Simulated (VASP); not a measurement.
Input of a VASP 6.6.1 run:

INCAR

```
SYSTEM = InP
PREC = Accurate ; ENCUT = 500
EDIFF = 1E-6 ; ISMEAR = 0
SIGMA = 0.02 ; LREAL = .False.
LASPH = .True. ; NELM = 120
ALGO = Normal ; ISIF = 2
LWAVE = .False. ; LCHARG = .False.
GGA = PE ; NBANDS = 16
GGA_COMPAT = .False.
```

The input KPOINTS:

```
Automatic mesh
0
Gamma
  10 10 10
  0 0 0
```

POSCAR

```
InP
1.0
    0.0000000000      2.9799784690      2.9799784690
    2.9799784690      0.0000000000      2.9799784690
    2.9799784690      2.9799784690      0.0000000000
In P
1 1
Direct
    0.0000000000      0.0000000000      0.0000000000
    0.2500000000      0.2500000000      0.2500000000
```

Potentials or basis: VASP PAW PBE potentials, release 64 (In_d, P).

Launch:

```console
$ cat potpaw_PBE.64/In_d/POTCAR potpaw_PBE.64/P/POTCAR > POTCAR
$ mpirun -np 1 vasp_std > vasp.out
```

Estimate the band gap on the k mesh.

0.44 eV.

What does it give for the pressure?

-0.1 GPa.

Caveat: semilocal functionals underestimate gaps, and a narrow one can read as zero; spin-orbit coupling is left out, which moves the levels of the heavy elements.

Timing: the PBE single point behind this (2 atoms in its input) needed 22 s on one MPI rank of Intel Xeon (Emerald Rapids). The host was shared, so the time is rough.
